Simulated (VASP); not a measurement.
Mo: single point with PBE

Mo, a slab with vacuum:

```xyz
4
Lattice="3.0636 0.0000 0.0000 0.0000 3.0636 0.0000 0.0000 0.0000 25.6574" Properties=species:S:1:pos:R:3 pbc="T T T"
Mo    0.0000    0.0000   14.5515
Mo    1.5318    1.5318   16.0319
Mo    3.0636    0.0000   17.7344
Mo    1.5318    1.5318   19.1826
```

* Program: VASP 6.6.1
* Task: single point
* Functional: PBE
* Potentials or basis: VASP PAW PBE potentials, release 64 (Mo_sv)
* Cutoff: 400 eV
* k mesh: 12 × 12 × 1
* Occupations: methfessel-paxton, width 0.1 eV
* Spin: no spin polarisation
* Dipole correction: yes
* Further INCAR settings: ALGO = Normal; EDIFF = 1e-06; NBANDS = 36; NELMDL = -8

The largest force is 0.317 eV/Å and the band gap on the k mesh is zero (bands 28 and 29 overlap by 2.18 eV).

Forces on the atoms (eV/Å):
```
Mo   0.000  0.000  0.284
Mo   0.000  0.000 -0.317
Mo   0.000  0.000  0.012
Mo   0.000  0.000  0.021
```

Levels at points of the mesh, in eV from the Fermi level:
| k point | band 25 | band 26 | band 27 | band 28 | band 29 | band 30 | band 31 | band 32 |
| --- | --- | --- | --- | --- | --- | --- | --- | --- |
| (0.00, 0.00, 0.00) | -0.77 | -0.44 | -0.20 | -0.20 | -0.18 | 0.06 | 0.53 | 1.07 |
| (0.50, 0.00, 0.00) | -0.86 | -0.84 | -0.23 | -0.23 | 0.82 | 0.91 | 1.31 | 1.39 |
| (0.50, 0.50, 0.00) | -0.84 | -0.84 | 1.92 | 1.92 | 1.96 | 1.96 | 2.65 | 2.67 |

It took 4.5 min on 1 thread of Intel(R) Xeon(R) Processor (Emerald Rapids) (shared host), peak memory 0.31 GiB.
